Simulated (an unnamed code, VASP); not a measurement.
**Hf2Ti7Si2Sn5: VASP beside the unnamed code**

Contents of INCAR:

```
  ALGO = Normal
  EDIFF = 1E-6
  ENCUT = 520
  GGA = PE
  ISIF = 2
  ISMEAR = -1
  LASPH = T
  LCHARG = T
  LELF = T
  LREAL = Auto
  LVHAR = T
  LWAVE = F
  NBANDS = 105
  NELM = 60
  PREC = Accurate
  SIGMA = 0.1913
```

The input KPOINTS:

```
k-points
0
Gamma
  3 3 3
```

File POSCAR:

```
Hf2Ti7Si2Sn5
1.0
    6.9502750000     -0.0960840000      0.1117440000
   -0.0960840000      7.2928480000     -0.0979470000
    0.1117440000     -0.0979470000      7.1420180000
Ti Sn Hf Si
7 5 2 2
Direct
    0.5051616913      0.0815309435      0.0182408526
    0.2776665778      0.5761463155      0.7879066340
    0.9961336722      0.1269066714      0.5484123537
    0.9040439905      0.0620208600      0.2062062026
    0.7619631024      0.3145872165      0.7964639902
    0.2740780166      0.3965360532      0.2702952481
    0.2538554670      0.8444235087      0.4183214098
    0.4228170071      0.2062610513      0.6441997728
    0.7024103722      0.3859332051      0.3202756057
    0.0437609348      0.6826915256      0.1132963066
    0.6590130251      0.8700793543      0.4997116135
    0.5442119045      0.6731972058      0.0645649436
    0.9326952238      0.6008776107      0.5738208043
    0.7819844852      0.9401968051      0.8566726632
    0.1673676040      0.8883418819      0.7556517525
    0.1060706362      0.2010523385      0.9414639207
```

Input for the unnamed code:

```yaml
crystal:
  lattice:
    - [6.950275, -0.096084, 0.111744]
    - [-0.096084, 7.292848, -0.097947]
    - [0.111744, -0.097947, 7.142018]
  atoms:
    - { symbol: Ti, position: [0.5051616913, 0.0815309435, 0.0182408526] }
    - { symbol: Ti, position: [0.2776665778, 0.5761463155, 0.787906634] }
    - { symbol: Ti, position: [0.9961336722, 0.1269066714, 0.5484123537] }
    - { symbol: Ti, position: [0.9040439905, 0.06202086, 0.2062062026] }
    - { symbol: Ti, position: [0.7619631024, 0.3145872165, 0.7964639902] }
    - { symbol: Ti, position: [0.2740780166, 0.3965360532, 0.2702952481] }
    - { symbol: Ti, position: [0.253855467, 0.8444235087, 0.4183214098] }
    - { symbol: Sn, position: [0.4228170071, 0.2062610513, 0.6441997728] }
    - { symbol: Sn, position: [0.7024103722, 0.3859332051, 0.3202756057] }
    - { symbol: Sn, position: [0.0437609348, 0.6826915256, 0.1132963066] }
    - { symbol: Sn, position: [0.6590130251, 0.8700793543, 0.4997116135] }
    - { symbol: Sn, position: [0.5442119045, 0.6731972058, 0.0645649436] }
    - { symbol: Hf, position: [0.9326952238, 0.6008776107, 0.5738208043] }
    - { symbol: Hf, position: [0.7819844852, 0.9401968051, 0.8566726632] }
    - { symbol: Si, position: [0.167367604, 0.8883418819, 0.7556517525] }
    - { symbol: Si, position: [0.1060706362, 0.2010523385, 0.9414639207] }
basis:
  ecutwfc: 420
kpoints:
  mp_grid: { grid: [3, 3, 3] }
hamiltonian:
  xc: pbe
scf:
  occupations: { method: fermi_dirac, width: 0.1913 }
output:
  forces: true
  stress: true
  eigenvalues: true
  populations: true
  write_density: true
  write_potential: true
  elf: true
  volumetric_format: npy
```

Alike in both runs: task single point; functional PBE; k mesh 3 × 3 × 3; occupations fermi-dirac, width 0.1913 eV; no spin polarisation.

```csv
,VASP,unnamed code
version,VASP 6.6.1,unnamed code
potentials or method,"VASP PAW PBE potentials, release 64 (Ti_sv, Sn_d, Hf_pv, Si)","scalar-relativistic, plane waves, PAW"
plane-wave cutoff (eV),520,420
valence electrons in the cell,182,214
```

```tsv
	VASP	unnamed code	unnamed code less VASP
gap on the k mesh at the Fermi level (eV)	none	none	-
rms of the force components (eV/Å)	0.846	0.850	+0.0045
```

Atom by atom the forces differ by 0.008 eV/Å (rms over components). A gap of «none» marks a metal or a gap that the smearing closes. VASP's potentials hold 182 valence electrons a cell and the unnamed code's 214, so a difference there can come from the potentials and not from the codes.

Neither program's run includes spin-orbit coupling.

Time and hardware:

- unnamed code: 93 s of wall time on 2 threads of an Arm Neoverse V1, started by `dft run input.yaml --threads 2 --pin off --max-ram 5120MiB --backend cpu --events-out ev --progress --plain --runs-dir out`.

Each time is that of a single run on a shared host, so it is rough. A time includes anything else that the run computed. The unnamed code was a development build. These times show the scale of the cost.
